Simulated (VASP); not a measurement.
# Ga (P-1) in VASP: single point with PBE

Aim: the single point of Ga with PBE.

Everything below comes from runs of VASP 6.6.1. Logs are shortened: lines on timing, memory, paths and dates and some standing lists are left out, and cuts for length are marked.

### Step 1. The cell of the first run

The typed cell holds 4 atoms: a = 4.497 Å, b = 4.381 Å, c = 4.518 Å, α = 92.37°, β = 89.41°, γ = 118.93°.

### Step 2. Single point, PBE (equal xy, yz and zx shear strains of -3 %)

File INCAR:

```
PREC = Accurate ; ENCUT = 520
EDIFF = 1E-7 ; ISMEAR = -1
SIGMA = 0.05 ; LREAL = F
LASPH = T ; NELM = 60
ALGO = Normal ; ISIF = 2
LWAVE = F ; LCHARG = T
GGA = PE ; LELF = T
LVHAR = T ; NBANDS = 34
```

File KPOINTS:

```
regular mesh
0
Gamma
  9 9 8
```

File POSCAR:

```
Ga
1.0
    2.3126860000     -3.8562302500      0.0235057500
    2.1980140000      3.7885697500     -0.0911662500
   -0.0677505000     -0.0677505000      4.5167000000
Ga
4
Direct
    0.1525000000      0.8475000000      0.0785000000
    0.6525000000      0.3475000000      0.4215000000
    0.8475000000      0.1525000000      0.9215000000
    0.3475000000      0.6525000000      0.5785000000
```

Potentials or basis: VASP PAW PBE potentials, release 64 (Ga_d).

The run is started by

```bash
> cat potpaw_PBE.64/Ga_d/POTCAR > POTCAR
> mpirun -np 1 vasp_std > vasp.out
```

OUTCAR:

```text
PREC = Accurate
   ENCUT = 520
   EDIFF = 1E-7
   ISMEAR = -1
   LREAL = F
   LASPH = T
   NELM = 60
   ISIF = 2
   GGA = PE

 ion  position               nearest neighbor table
   1  0.153  0.847  0.078-   3 2.46   4 2.67   2 2.70   3 2.73   4 2.74   2 2.77   3 2.84
   2  0.653  0.347  0.422-   4 2.42   3 2.67   1 2.70   3 2.74   1 2.77   4 2.79   4 2.83
   3  0.847  0.153  0.922-   1 2.46   2 2.67   4 2.70   1 2.73   2 2.74   4 2.77   1 2.84
   4  0.347  0.653  0.578-   2 2.42   1 2.67   3 2.70   1 2.74   3 2.77   2 2.79   2 2.83

  LATTYP: Found a triclinic cell.
 ALAT       =     4.3809630882
 B/A-ratio  =     1.0263996130
 C/A-ratio  =     1.0312152950
 COS(alpha) =     0.0103741102
 COS(beta)  =     0.0412978378
 COS(gamma) =     0.4836881043

  Lattice vectors:

 A1 = (  -2.1980140000,  -3.7885697500,   0.0911662500)
 A2 = (   2.3126860000,  -3.8562302500,   0.0235057500)
 A3 = (  -0.0677505000,  -0.0677505000,   4.5167000000)

Analysis of symmetry for initial positions (statically):
=====================================================================
 Subroutine PRICEL returns:
 Original cell was already a primitive cell.

 Routine SETGRP: Setting up the symmetry group for a
 triclinic supercell.

 Subroutine GETGRP returns: Found  2 space group operations
 (whereof  2 operations were pure point group operations)
 out of a pool of  2 trial point group operations.

The static configuration has the point symmetry S_2 .

Analysis of symmetry for dynamics (positions and initial velocities):
=====================================================================
 Subroutine PRICEL returns:
 Original cell was already a primitive cell.

 Routine SETGRP: Setting up the symmetry group for a
 triclinic supercell.

 Subroutine GETGRP returns: Found  2 space group operations
 (whereof  2 operations were pure point group operations)
 out of a pool of  2 trial point group operations.

The dynamic configuration has the point symmetry S_2 .

 Subroutine INISYM returns: Found  2 space group operations
 (whereof  2 operations are pure point group operations),
 and found     1 'primitive' translations

----------------------------------------------------------------------------------------

                                     Primitive cell

  volume of cell :      77.8225

  direct lattice vectors                    reciprocal lattice vectors
     2.312686000 -3.856230250  0.023505750     0.219803500 -0.127490046  0.001384702
     2.198014000  3.788569750 -0.091166250     0.223789317  0.134245267  0.005370519
    -0.067750500 -0.067750500  4.516700000     0.003373123  0.003373123  0.221501774

  length of vectors
     4.496618818  4.380963088  4.517716143     0.254104719  0.261021633  0.221553135

  position of ions in fractional coordinates (direct lattice)
     0.152500000  0.847500000  0.078500000
     0.652500000  0.347500000  0.421500000
     0.847500000  0.152500000  0.921500000
     0.347500000  0.652500000  0.578500000

  ion indices of the primitive-cell ions
   primitive index   ion index
                 1           1
                 2           2
                 3           3
                 4           4

----------------------------------------------------------------------------------------

 KPOINTS: regular mesh

Automatic generation of k-mesh.
 Grid dimensions read from file:
 generate k-points for:    9    9    8

 Generating k-lattice:

  Cartesian coordinates                     Fractional coordinates (reciprocal lattice)
     0.024422611 -0.014165561  0.000153856     0.111111111  0.000000000 -0.000000000
     0.024865480  0.014916141  0.000596724    -0.000000000  0.111111111 -0.000000000
     0.000421640  0.000421640  0.027687722     0.000000000  0.000000000  0.125000000

  Length of vectors
     0.028233858  0.029002404  0.027694142

  Shift w.r.t. Gamma in fractional coordinates (k-lattice)
     0.000000000  0.000000000  0.000000000

 Subroutine IBZKPT returns following result:
 ===========================================

 Found    325 irreducible k-points:

 Following reciprocal coordinates:
            Coordinates               Weight
  0.000000  0.000000  0.000000      1.000000
  0.111111  0.000000  0.000000      2.000000
  0.222222 -0.000000  0.000000      2.000000
  0.333333  0.000000 -0.000000      2.000000
  0.444444 -0.000000  0.000000      2.000000
  0.000000  0.111111  0.000000      2.000000
[... 16 lines left out ...]
 -0.111111  0.222222  0.000000      2.000000
  0.000000  0.333333  0.000000      2.000000
 [... further k-points ...]
   k-points           NKPTS =    325   k-points in BZ     NKDIM =    325   number of bands    NBANDS=     34
   number of dos      NEDOS =    301   number of ions     NIONS =      4
   total plane-waves  NPLWV =  46656
   dimension x,y,z NGX =    36 NGY =   36 NGZ =   36
   dimension x,y,z NGXF=    72 NGYF=   72 NGZF=   72
   ions per type =               4
   NGX,Y,Z   is equivalent  to a cutoff of  13.31, 13.66, 13.25 a.u.
   NGXF,Y,Z  is equivalent  to a cutoff of  26.62, 27.32, 26.50 a.u.
 SYSTEM =  unknown system
   PREC   = accura    normal or accurate (medium, high low for compatibility)
   ISTART =      0    job   : 0-new  1-cont  2-samecut
   ICHARG =      2    charge: 1-file 2-atom 10-const
   ISPIN  =      1    spin polarized calculation?
   LNONCOLLINEAR =      F non collinear calculations
   LSORBIT =      F    spin-orbit coupling
   LASPH  =      T    aspherical Exc in radial PAW
   ENCUT  =  520.0 eV  38.22 Ry    6.18 a.u.   8.36  8.15  8.40*2*pi/ulx,y,z
   NELM   =     60;   NELMIN=  2; NELMDL= -5     # of ELM steps
   EDIFF  = 0.1E-06   stopping-criterion for ELM
   LREAL  =      F    real-space projection
   EDIFFG = 0.1E-05   stopping-criterion for IOM
   NSW    =      0    number of steps for IOM
   IBRION =     -1    ionic relax: 0-MD 1-quasi-New 2-CG
   NFREE  =      0    steps in history (QN), initial steepest desc. (CG)
   ISIF   =      2    stress and relaxation
   ISYM   =      2    0-nonsym 1-usesym 2-fastsym
   POTIM  = 0.5000    time-step for ionic-motion
   TEBEG  =    0.0;   TEEND  =   0.0 temperature during run
   PSTRESS=    0.0 pullay stress
   NELECT =      52.0000    total number of electrons
   NUPDOWN=      -1.0000    fix difference up-down
   EMIN   =  10.00;   EMAX   =-10.00  energy-range for DOS
   EFERMI =   0.00;   METHOD = LEGACY
   ISMEAR =    -1;   SIGMA  =   0.05  broadening in eV -4-tet -1-fermi 0-gaus
   EFERMI_NEDOS =   21; number of points for ismear=-14 and -15
   IALGO  =     38    algorithm
   IMIX   =      4    mixing-type and parameters
     AMIX     =   0.40;   BMIX     =  1.00
     AMIX_MAG =   1.60;   BMIX_MAG =  1.00
  volume/ion in A,a.u.               =      19.46       131.29
  Fermi-wavevector in a.u.,A,eV,Ry     =   1.431224  2.704621 27.870197  2.048402
  Thomas-Fermi vector in A             =   2.550984
   LORBIT       =      0    0 simple, 1 ext, 2 COOP (PROOUT), +10 PAW based schemes
   GGA     = PE    functional components
   LHFCALC =     F    Hartree Fock is set to
   AEXX    =    0.0000 exact exchange contribution
   IVDW    =     0    specifies the selected vdW correction
   LEPSILON=     F    determine dielectric tensor
   LRPA    =     F    only Hartree local field effects (RPA)
 non-spin polarized calculation
  energy-cutoff  :      520.00
  volume of cell :       77.82
 maximum number of plane-waves:      2128
 NGX is ok and might be reduce to    36

 number of electron      52.0000000 magnetization

 Free energy of the ion-electron system (eV)
  ---------------------------------------------------
  ext. energy  EPLUGINS =         0.00000000
  ---------------------------------------------------
  free energy    TOTEN  =       -11.54664456 eV

  energy without entropy =      -11.53948981  energy(sigma->0) =      -11.54306718

 E-fermi :   5.1107     XC(G=0): -10.6862

 val. band max:        5.1080336931   @ k =  -0.4444   0.3333   0.1250
 cond. band min:       5.1128977115   @ k =   0.0000  -0.0000   0.5000
 fundamental gap:      0.0048640183
 Fermi energy:         5.1106884473

 k-point     1 :       0.0000    0.0000    0.0000
  band No.  band energies     occupation
      1     -10.0691      2.00000
      2     -10.0673      2.00000
      3     -10.0590      2.00000
      4     -10.0285      2.00000
      5      -9.9796      2.00000
      6      -9.9484      2.00000
[... 26 lines left out ...]
     33      11.8268      0.00000
     34      12.2435      0.00000

 k-point     2 :       0.1111    0.0000    0.0000
  band No.  band energies     occupation
      1     -10.0741      2.00000
      2     -10.0621      2.00000
      3     -10.0575      2.00000
      4     -10.0336      2.00000
      5      -9.9704      2.00000
      6      -9.9462      2.00000
[... 26 lines left out ...]
     33      12.0641      0.00000
     34      12.5115      0.00000

 k-point     3 :       0.2222   -0.0000    0.0000
  band No.  band energies     occupation
      1     -10.0813      2.00000
      2     -10.0580      2.00000
      3     -10.0482      2.00000
      4     -10.0432      2.00000
      5      -9.9626      2.00000
      6      -9.9311      2.00000
[... 26 lines left out ...]
     33      11.5309      0.00000
     34      12.0240      0.00000
[... 704 lines left out ...]
 k-point    23 :      -0.1111    0.2222    0.0000
  band No.  band energies     occupation
      1     -10.0825      2.00000
      2     -10.0715      2.00000
      3     -10.0424      2.00000
      4     -10.0394      2.00000
      5      -9.9811      2.00000
      6      -9.9564      2.00000
[... 26 lines left out ...]
     33      10.9434      0.00000
     34      12.2314      0.00000

 k-point    24 :       0.0000    0.3333    0.0000
  band No.  band energies     occupation
      1     -10.0802      2.00000
      2     -10.0592      2.00000
      3     -10.0493      2.00000
      4     -10.0228      2.00000
      5      -9.9787      2.00000
      6      -9.9575      2.00000
[... 26 lines left out ...]
     33      10.8971      0.00000
     34      12.2442      0.00000

 [... further k-points ...]

------------------------ aborting loop because EDIFF is reached ----------------------------------------

  FORCE on cell =-STRESS in cart. coord.  units (eV):
  Direction    XX          YY          ZZ          XY          YZ          ZX
  --------------------------------------------------------------------------------------
  -------------------------------------------------------------------------------------
  Total        0.8911559      2.0929167      0.8596862      0.4603100      0.8052731      0.5308035
  in kB       18.3467494     43.0881032     17.6988644      9.4766716     16.5786288     10.9279627
  external PRESSURE =      26.3779057 kB  Pullay stress =       0.0000000 kB

 VOLUME and BASIS-vectors are now :
 -----------------------------------------------------------------------------
  energy-cutoff  :      520.00
  volume of cell :       77.82
      direct lattice vectors                 reciprocal lattice vectors
     2.312686000 -3.856230250  0.023505750     0.219803500 -0.127490046  0.001384702
     2.198014000  3.788569750 -0.091166250     0.223789317  0.134245267  0.005370519
    -0.067750500 -0.067750500  4.516700000     0.003373123  0.003373123  0.221501774

 POSITION                                       TOTAL-FORCE (eV/Angst)
 -----------------------------------------------------------------------------------
      2.21018      2.61742      0.28088        -0.029971     -0.310976      0.160734
      2.24428     -1.22822      1.88745         0.032146     -0.510090     -0.067064
      2.23277     -2.75283      4.16816         0.029971      0.310976     -0.160734
      2.19867      1.09281      2.56159        -0.032146      0.510090      0.067064
 -----------------------------------------------------------------------------------
    total drift:                                0.000000      0.000000     -0.000000

  FREE ENERGIE OF THE ION-ELECTRON SYSTEM (eV)
  ---------------------------------------------------
  free  energy   TOTEN  =       -11.5466445591 eV

  energy  without entropy=      -11.5394898108  energy(sigma->0) =      -11.54306718
```

Run time: 26 min. Hardware: 1 thread of AMD EPYC 7R43 (Zen 3), shared host; peak memory 0.62 GiB.

Results:

```yaml
Free_energy: -11.5466 eV
Pressure: 2.6 GPa
Largest_force: 0.515 eV/Å
Band_gap_on_the_k_mesh: zero (bands 26 and 27 overlap by 1.27 eV)
```

Forces in eV/Å, atoms in the order of the input:
```
Ga  -0.030 -0.311  0.161
Ga   0.032 -0.510 -0.067
Ga   0.030  0.311 -0.161
Ga  -0.032  0.510  0.067
```

Stress tensor (GPa, compression positive):
```
1.83 0.95 1.09
0.95 4.31 1.66
1.09 1.66 1.77
```

Levels at points of the mesh, in eV from the Fermi level:
| k point | band 24 | band 25 | band 26 | band 27 | band 28 | band 29 |
| --- | --- | --- | --- | --- | --- | --- |
| (0.00, 0.00, 0.00) | -1.70 | -1.58 | -0.88 | 0.92 | 0.96 | 0.98 |
| (0.00, 0.00, 0.50) | -0.25 | -0.19 | 0.00 | 0.11 | 0.41 | 2.07 |

Caveat: the cell differs from its parent crystal (equal xy, yz and zx shear strains of -3 %).
